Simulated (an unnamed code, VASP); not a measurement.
## PbO: VASP beside the unnamed code

```
Pb O
1.0
     5.94502    0.00000    0.00000
     0.00000    5.53067    0.00000
     0.00000    0.00000    4.71430
Pb O
4 4
Direct
  0.22879 0.98872 0.25000
  0.77121 0.01128 0.75000
  0.22879 0.51128 0.75000
  0.77121 0.48872 0.25000
  0.86484 0.09195 0.25000
  0.13516 0.90805 0.75000
  0.86484 0.40805 0.75000
  0.13516 0.59195 0.25000
```

Alike in both runs: task single point; functional PBEsol; k mesh 6 × 6 × 6; occupations gaussian, width 0.02 eV; no spin polarisation.

|  | VASP | unnamed code |
| --- | --- | --- |
| version | VASP 6.6.1 | unnamed code |
| potentials or method | VASP PAW PBE potentials, release 64 (Pb_d, O) | scalar-relativistic, plane waves, PAW |
| plane-wave cutoff (eV) | 600 | 420 |
| valence electrons in the cell | 80 | 80 |

|  | VASP | unnamed code | unnamed code less VASP |
| --- | --- | --- | --- |
| gap on the k mesh at the Fermi level (eV) | 2.05 | 2.06 | +0.002 |
| least direct gap on the mesh (eV) | 2.33 | 2.33 | +0.001 |
| pressure (GPa) | 0.1 | 0.0 | -0.06 |
| traceless stress, the component that is largest in VASP (GPa) | -0.07 | -0.02 | +0.052 |
| rms of the force components (eV/Å) | 0.017 | 0.002 | -0.0156 |

VASP's potentials were made for PBE, not for PBEsol. Atom by atom the forces differ by 0.018 eV/Å (rms over components).

Neither program's run includes spin-orbit coupling.

Run times:

|  | VASP | unnamed code |
| --- | --- | --- |
| wall time | not given | 83 s |
| run on | 1 core | 4 threads |
| processor | virtual AMD Turin | Intel Xeon at 2.5 GHz (Skylake/Cascade Lake) |
| launch command | `mpirun -np 1 vasp_std > vasp.out` | `dft run input.yaml --threads 4 --pin off --max-ram 10240MiB --backend cpu --events-out ev --progress --plain --runs-dir out` |

Each time is that of a single run on a host shared with other jobs, which can slow it. A run may also have computed things that aren't shown. The unnamed code was a development build. These times show the scale of the cost.
